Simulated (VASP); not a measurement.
# CSO in VASP: notebook

The runs below take CSO through single point, with PBEsol.

Program: VASP 6.6.1. These are calculated values, not measurements. Logs are shortened: lines on timing, memory, paths and dates and some standing lists are left out, and cuts for length are marked.

## Step 1: The cell of the first run

The cell holds a disordered packing, 36 atoms: a = 9.271 Å, b = 9.271 Å, c = 9.271 Å, α = 90.00°, β = 90.00°, γ = 90.00°.

## Step 2: Single point, PBEsol

Contents of INCAR:

```
SYSTEM = CSO
  PREC = Accurate
  ENCUT = 1000
  EDIFF = 1E-6
  ISMEAR = -1
  SIGMA = 0.05
  LREAL = Auto
  LASPH = .TRUE.
  NELM = 120
  ALGO = Normal
  ISIF = 2
  LWAVE = .FALSE.
  LCHARG = .FALSE.
  GGA = PS
  NBANDS = 120
  GGA_COMPAT = .FALSE.
```

Contents of KPOINTS:

```
regular mesh
0
G
  1 1 1
  0 0 0
```

Contents of POSCAR:

```
CSO
1.0
    9.2707840000      0.0000000000      0.0000000000
    0.0000000000      9.2707840000      0.0000000000
    0.0000000000      0.0000000000      9.2707840000
O C S
12 12 12
Direct
    0.0501252106      0.3527964841      0.2318574136
    0.7911305020     -0.0473638475      0.3812838267
    0.3549645855      0.1162037644      0.6665132097
    0.5970368849      0.8058973222      0.6635361152
    0.1320600286      1.0587777690      0.3585996610
    0.6932747004      0.7640238409     -0.0103335381
    0.4575125469      0.5141097020      0.5184566915
    0.6763829251      0.4684932795      0.7661595826
    0.1042845999      0.1131619505      0.9319923752
    0.6026027572      0.4384418837      0.2581011487
   -0.0671248516      0.7018284538      0.2196146518
    0.7053448770      0.2389441929      0.5079613547
    0.0480326151      0.3818878749      0.3533465994
    0.7690611711      0.0241834995      0.2835790371
    0.4106448818      0.1609896207      0.7690611711
    0.7185368573      0.7774746990      0.6562983239
    0.1442380709      0.9826029816      0.4601336845
    0.5969074460      0.8077310398      0.0524011777
    0.4200184148      0.5463399859      0.6332474147
    0.7568507690      0.4580842354      0.8569286050
    0.1213058140     -0.0099344349      0.9443214296
    0.5133870016      0.3507470350      0.2836545431
    0.0550438884      0.6810642983      0.2345324840
    0.7863412630      0.2034347904      0.5935312483
    0.0417332558      0.4022205673      0.5227066017
    0.7439284531      0.1449176251      0.1640206481
    0.4791288417      0.2113629225      0.9139680096
    0.8748343182      0.7231427245      0.6644961203
    0.1848063767      0.8718032909      0.5820327601
    0.4696905893      0.8674670880      0.1578399410
    0.3737655844      0.5891303260      0.7868374455
    0.8672297834      0.4350441128      0.9817292691
    0.1432672792     -0.1795748882      0.9488086444
    0.3839265374      0.2472174953      0.2848949992
    0.2223868014      0.6532780831      0.2408642031
    0.8979391603      0.1492538279      0.7144271725
```

Potentials or basis: VASP PAW PBE potentials, release 64 (O_h, C_h, S).

On the command line:

```console
> cat potpaw_PBE.64/O_h/POTCAR potpaw_PBE.64/C_h/POTCAR potpaw_PBE.64/S/POTCAR > POTCAR
> mpirun -np 1 vasp_gam > vasp.out
```

OUTCAR:

```text
SYSTEM = CSO
   PREC = Accurate
   ENCUT = 1000
   EDIFF = 1E-6
   ISMEAR = -1
   LREAL = Auto
   LASPH = .TRUE.
   NELM = 120
   ISIF = 2
   GGA = PS

 ion  position               nearest neighbor table
   1  0.050  0.353  0.232-  13 1.16
   2  0.791  0.953  0.381-  14 1.14
   3  0.355  0.116  0.667-  15 1.16
   4  0.597  0.806  0.664-  16 1.16
   5  0.132  0.059  0.359-  17 1.18
   6  0.693  0.764  0.990-  18 1.14
   7  0.458  0.514  0.518-  19 1.16
   8  0.676  0.468  0.766-  20 1.13
   9  0.104  0.113  0.932-  21 1.16
  10  0.603  0.438  0.258-  22 1.18
  11  0.933  0.702  0.220-  23 1.16
  12  0.705  0.239  0.508-  24 1.14
  13  0.048  0.382  0.353-   1 1.16  25 1.58
  14  0.769  0.024  0.284-   2 1.14  26 1.59
  15  0.411  0.161  0.769-   3 1.16  27 1.56
  16  0.719  0.777  0.656-   4 1.16  28 1.54
  17  0.144  0.983  0.460-   5 1.18  29 1.57
[... 5 lines left out ...]
  23  0.055  0.681  0.235-  11 1.16  35 1.57
  24  0.786  0.203  0.594-  12 1.14  36 1.61
  25  0.042  0.402  0.523-  13 1.58
  26  0.744  0.145  0.164-  14 1.59
  27  0.479  0.211  0.914-  15 1.56
  28  0.875  0.723  0.664-  16 1.54
  29  0.185  0.872  0.582-  17 1.57
  30  0.470  0.867  0.158-  18 1.63
  31  0.374  0.589  0.787-  19 1.54
  32  0.867  0.435  0.982-  20 1.56
  33  0.143  0.820  0.949-  21 1.59
  34  0.384  0.247  0.285-  22 1.54
  35  0.222  0.653  0.241-  23 1.57
  36  0.898  0.149  0.714-  24 1.61

  LATTYP: Found a simple cubic cell.
 ALAT       =     9.2707840000

  Lattice vectors:

 A1 = (   9.2707840000,   0.0000000000,   0.0000000000)
 A2 = (   0.0000000000,   9.2707840000,   0.0000000000)
 A3 = (   0.0000000000,   0.0000000000,   9.2707840000)

Analysis of symmetry for initial positions (statically):
=====================================================================
 Subroutine PRICEL returns:
 Original cell was already a primitive cell.

 Routine SETGRP: Setting up the symmetry group for a
 simple cubic supercell.

 Subroutine GETGRP returns: Found  1 space group operations
 (whereof  1 operations were pure point group operations)
 out of a pool of 48 trial point group operations.

The static configuration has the point symmetry C_1 .

Analysis of symmetry for dynamics (positions and initial velocities):
=====================================================================
 Subroutine PRICEL returns:
 Original cell was already a primitive cell.
[... 154 lines left out ...]
   EDIFFG = 0.1E-04   stopping-criterion for IOM
   NSW    =      0    number of steps for IOM
   IBRION =     -1    ionic relax: 0-MD 1-quasi-New 2-CG
   NFREE  =      0    steps in history (QN), initial steepest desc. (CG)
   ISIF   =      2    stress and relaxation
   ISYM   =      2    0-nonsym 1-usesym 2-fastsym
   POTIM  = 0.5000    time-step for ionic-motion
   TEBEG  =    0.0;   TEEND  =   0.0 temperature during run
   PSTRESS=    0.0 pullay stress
   NELECT =     192.0000    total number of electrons
   NUPDOWN=      -1.0000    fix difference up-down
   EMIN   =  10.00;   EMAX   =-10.00  energy-range for DOS
   EFERMI =   0.00;   METHOD = LEGACY
   ISMEAR =    -1;   SIGMA  =   0.05  broadening in eV -4-tet -1-fermi 0-gaus
   EFERMI_NEDOS =   21; number of points for ismear=-14 and -15
   IALGO  =     38    algorithm
   IMIX   =      4    mixing-type and parameters
     AMIX     =   0.40;   BMIX     =  1.00
     AMIX_MAG =   1.60;   BMIX_MAG =  1.00
  volume/ion in A,a.u.               =      22.13       149.36
  Fermi-wavevector in a.u.,A,eV,Ry     =   1.018729  1.925119 14.120253  1.037809
  Thomas-Fermi vector in A             =   2.152203
   LORBIT       =      0    0 simple, 1 ext, 2 COOP (PROOUT), +10 PAW based schemes
   GGA     = PS    functional components
   LHFCALC =     F    Hartree Fock is set to
   AEXX    =    0.0000 exact exchange contribution
   IVDW    =     0    specifies the selected vdW correction
   LEPSILON=     F    determine dielectric tensor
   LRPA    =     F    only Hartree local field effects (RPA)
 non-spin polarized calculation
  energy-cutoff  :     1000.00
  volume of cell :      796.80
 maximum number of plane-waves:     28682
 NGX is ok and might be reduce to    96
   NGX = 47   NGY = 47   NGZ = 47

 number of electron     191.9999999 magnetization

 Free energy of the ion-electron system (eV)
  ---------------------------------------------------
  ext. energy  EPLUGINS =         0.00000000
  ---------------------------------------------------
  free energy    TOTEN  =      -246.45536919 eV

  energy without entropy =     -246.45536919  energy(sigma->0) =     -246.45536919

 E-fermi :   0.1335     XC(G=0):  -7.3272

 val. band max:       -1.1219106391   @ k =   0.0000   0.0000   0.0000
 cond. band min:       2.9822397157   @ k =   0.0000   0.0000   0.0000
 fundamental gap:      4.1041503548
 Fermi energy:         0.1334706038

 k-point     1 :       0.0000    0.0000    0.0000
  band No.  band energies     occupation
      1     -23.6266      2.00000
      2     -23.5992      2.00000
      3     -23.5682      2.00000
      4     -23.4379      2.00000
      5     -23.3253      2.00000
      6     -23.2048      2.00000
[... 100 lines left out ...]
    107       3.4227      0.00000
    108       3.4755      0.00000
 [bands above 108 left out]

------------------------ aborting loop because EDIFF is reached ----------------------------------------

  FORCE on cell =-STRESS in cart. coord.  units (eV):
  Direction    XX          YY          ZZ          XY          YZ          ZX
  --------------------------------------------------------------------------------------
  -------------------------------------------------------------------------------------
  Total       11.2975049      5.0909945      8.5249371      1.4522856      0.1268381      2.7188092
  in kB       22.7166211     10.2367906     17.1416403      2.9202041      0.2550415      5.4668848
  external PRESSURE =      16.6983507 kB  Pullay stress =       0.0000000 kB

 VOLUME and BASIS-vectors are now :
 -----------------------------------------------------------------------------
  energy-cutoff  :     1000.00
  volume of cell :      796.80
      direct lattice vectors                 reciprocal lattice vectors
     9.270784000  0.000000000  0.000000000     0.107865743  0.000000000  0.000000000
     0.000000000  9.270784000  0.000000000     0.000000000  0.107865743  0.000000000
     0.000000000  0.000000000  9.270784000     0.000000000  0.000000000  0.107865743

 POSITION                                       TOTAL-FORCE (eV/Angst)
 -----------------------------------------------------------------------------------
      0.46470      3.27070      2.14950        -0.033683     -0.002825     -0.853552
      7.33440      8.83168      3.53480         0.407108     -1.906727      1.840755
      3.29080      1.07730      6.17910        -0.145043      0.122056     -0.829064
      5.53500      7.47130      6.15150        -0.978923      0.805090     -0.369848
      1.22430      0.54492      3.32450        -0.396537     -0.473463      1.014590
      6.42720      7.08310      9.17498         1.682239     -0.792018     -1.506078
[... 28 lines left out ...]
      2.06170      6.05640      2.23300        -0.653482      0.034333      0.351035
      8.32460      1.38370      6.62330        -1.391879      0.478747     -1.275481
 -----------------------------------------------------------------------------------
    total drift:                                0.015313      0.007722     -0.029393

  FREE ENERGIE OF THE ION-ELECTRON SYSTEM (eV)
  ---------------------------------------------------
  free  energy   TOTEN  =      -246.4553691876 eV

  energy  without entropy=     -246.4553691876  energy(sigma->0) =     -246.45536919
```

stdout:

```text
POSCAR found type information on POSCAR O C S
 POSCAR found :  3 types and      36 ions
 scaLAPACK will be used
 -----------------------------------------------------------------------------
|                                                                             |
|                                                                             |
|     You enforced a specific xc type in the INCAR file but a different       |
|     I HOPE YOU KNOW WHAT YOU ARE DOING!                                     |
|                                                                             |
 -----------------------------------------------------------------------------

 LDA part: xc-table for (Slater+PW92), standard interpolation
 POSCAR, INCAR and KPOINTS ok, starting setup
 FFT: planning ... GRIDC
 FFT: planning ... GRID_SOFT
 FFT: planning ... GRID
 WAVECAR not read
 entering main loop
```

Run time: 5 min. Hardware: 1 thread of Intel Xeon Platinum 8488C (Sapphire Rapids), shared host; peak memory 1.5 GiB.

What came out:

```yaml
Free_energy: -246.4554 eV
Pressure: 1.7 GPa
Largest_force: 5.027 eV/Å
Band_gap_on_the_k_mesh: 4.10 eV
```

Forces in eV/Å, atoms in the order of the input:
```
O   -0.034 -0.003 -0.854
O    0.407 -1.907  1.841
O   -0.145  0.122 -0.829
O   -0.979  0.805 -0.370
O   -0.397 -0.473  1.015
O    1.682 -0.792 -1.506
O    0.140 -0.081 -0.590
O   -2.669  0.353 -3.178
O    0.013  0.966  0.259
O   -0.678 -0.995  0.758
O   -0.874  0.191  0.170
O   -1.606  0.818 -1.648
C   -0.108 -0.242  2.045
C   -0.552  3.072 -2.587
C    0.294  0.086  0.991
C    0.078 -0.569  0.519
C    0.877 -0.427 -0.515
C   -3.422  1.683  3.276
C   -0.039 -0.017 -0.036
C    2.890 -0.620  3.250
C    0.231 -2.343 -0.266
C    1.279  1.946 -1.390
C    1.510 -0.298 -0.185
C    2.622 -1.538  3.068
S    0.251  0.258 -1.252
S    0.476 -1.316  0.593
S    0.033  0.018 -0.079
S    0.991 -0.001 -0.279
S   -0.569  0.593 -0.704
S    1.830 -0.853 -1.788
S   -0.599  0.159  0.819
S   -0.005  0.135 -0.038
S   -0.233  1.588 -0.061
S   -0.651 -0.832  0.473
S   -0.653  0.034  0.351
S   -1.392  0.479 -1.275
```

Stress tensor (GPa, compression positive):
```
2.27 0.29 0.55
0.29 1.02 0.03
0.55 0.03 1.71
```

Levels at points of the mesh, in eV from the valence-band top:
```
           k point  band 94  band 95  band 96  band 97  band 98  band 99
(0.00, 0.00, 0.00)    -0.20    -0.16     0.00     4.10     4.12     4.15
```

Caveat: the k points lie up to 0.68 Å⁻¹ apart; the PAW data sets were made with another functional, which shifts forces and pressure a little.

## Step 3: Single point, PBEsol

Contents of INCAR:

```
SYSTEM = CSO
PREC = Accurate ; ENCUT = 1000
EDIFF = 1E-6 ; ISMEAR = -1
SIGMA = 0.05 ; LREAL = Auto
LASPH = .True. ; NELM = 120
ALGO = Normal ; ISIF = 2
LWAVE = .False. ; LCHARG = .True.
GGA = PS ; LELF = .True.
LVHAR = .True. ; NBANDS = 120
GGA_COMPAT = .False.
```

Contents of KPOINTS:

```
Automatic mesh
0
Gamma
  1 1 1
  0 0 0
```

Contents of POSCAR:

```
CSO
1.0
    9.2707840000      0.0000000000      0.0000000000
    0.0000000000      9.2707840000      0.0000000000
    0.0000000000      0.0000000000      9.2707840000
O C S
12 12 12
Direct
    0.0214652828      0.3485465738      0.2356758609
    0.8136744422     -0.0304397125      0.3678869015
    0.3771417822      0.1367306152      0.6432249959
    0.5514636087      0.8365743393      0.6354047295
    0.1235170618      1.0737171743      0.3891903856
    0.6720035760      0.7646386757     -0.0116818599
    0.4712114962      0.5340109315      0.5230194124
    0.7156352688      0.4671988906      0.7271121838
    0.1039178564      0.1124068903      0.9292094390
    0.6191925084      0.4480635079      0.2665470364
   -0.0538034324      0.6835128507      0.2266474982
    0.6806004756      0.2060235682      0.5019640194
    0.0196423517      0.3870546439      0.3538212086
    0.8039018059      0.0345709705      0.2627501622
    0.4271267673      0.1623055828      0.7526655782
    0.6767280955      0.8219801044      0.6442928667
    0.1340555448      0.9792159973      0.4747494926
    0.5804794934      0.7980339095      0.0594448107
    0.4328544382      0.5523157481      0.6409921750
    0.7785749296      0.4574154678      0.8346327560
    0.1238622321     -0.0106787085      0.9405784883
    0.5298041676      0.3621700171      0.2903745789
    0.0659275418      0.6583046267      0.2435716332
    0.7567536899      0.1842778345      0.5971016044
    0.0223389953      0.4291438567      0.5193088308
    0.7973651419      0.1465248247      0.1363962314
    0.4890956364      0.1884845985      0.9106781045
    0.8425716746      0.7906019599      0.6696844625
    0.1736422723      0.8468647312      0.5686358349
    0.4674146221      0.8367792843      0.1792081446
    0.3835166476      0.5742556401      0.8056276578
    0.8654068523      0.4371474948      0.9813625255
    0.1469886473     -0.1835874938      0.9410746707
    0.4095554378      0.2529020199      0.3007512633
    0.2335509057      0.6162585602      0.2599995858
    0.8559470267      0.1437203153      0.7294097241
```

Potentials or basis: VASP PAW PBE potentials, release 64 (O_h, C_h, S).

On the command line:

```console
> cat potpaw_PBE.64/O_h/POTCAR potpaw_PBE.64/C_h/POTCAR potpaw_PBE.64/S/POTCAR > POTCAR
> mpirun -np 1 vasp_gam > vasp.out
```

Wall time 4.2 min (1 thread of Intel Xeon 6975P-C (Granite Rapids), shared host); peak memory 1.5 GiB.

The run converged. Its results:

* Free energy: -246.4199 eV
* Pressure: 1.2 GPa
* Largest force: 5.779 eV/Å
* Band gap on the k mesh: 3.95 eV

Forces in eV/Å, atoms in the order of the input:
```
O   -0.044 -0.299 -1.287
O    0.089 -1.510  1.230
O   -0.986 -0.322 -2.398
O    0.463  0.379 -0.287
O   -0.337 -0.831  1.182
O    3.915 -1.419 -3.732
O   -0.143  0.137  0.084
O   -0.342  0.153 -0.495
O    0.113  0.393  0.226
O    0.118 -0.015  0.344
O   -1.948  0.600 -0.130
O   -1.070  0.617 -1.424
C    0.194  0.185  2.758
C   -0.041  1.789 -1.274
C    1.281  0.453  3.748
C    0.895 -0.774  0.662
C    0.693  0.883 -1.612
C   -3.720  1.418  4.188
C   -0.534  0.140  1.982
C    1.080 -0.337  1.892
C    0.218 -2.805 -0.337
C    1.716  1.730 -1.037
C    3.926 -0.919  0.200
C    1.684 -0.900  2.367
S   -0.154 -0.235 -1.086
S   -0.233 -0.718 -0.141
S   -0.379 -0.120 -1.243
S   -1.362  0.219 -0.405
S   -0.191 -0.033  0.340
S    0.083  0.240 -0.454
S    0.383 -0.311 -1.913
S   -0.739  0.436 -1.465
S   -0.311  2.494  0.192
S   -1.927 -1.741  0.351
S   -1.947  0.647 -0.199
S   -0.443  0.379 -0.828
```

Stress tensor (GPa, compression positive):
```
 1.57  0.71 -0.58
 0.71  1.23 -0.07
-0.58 -0.07  0.89
```

Levels at points of the mesh, in eV from the valence-band top:
| k point | band 94 | band 95 | band 96 | band 97 | band 98 | band 99 |
| --- | --- | --- | --- | --- | --- | --- |
| (0.00, 0.00, 0.00) | -0.27 | -0.15 | 0.00 | 3.95 | 3.98 | 4.01 |

Caveat: the k points lie up to 0.68 Å⁻¹ apart; the atoms stand as in a frame of molecular dynamics; the PAW data sets were made with another functional, which shifts forces and pressure a little.
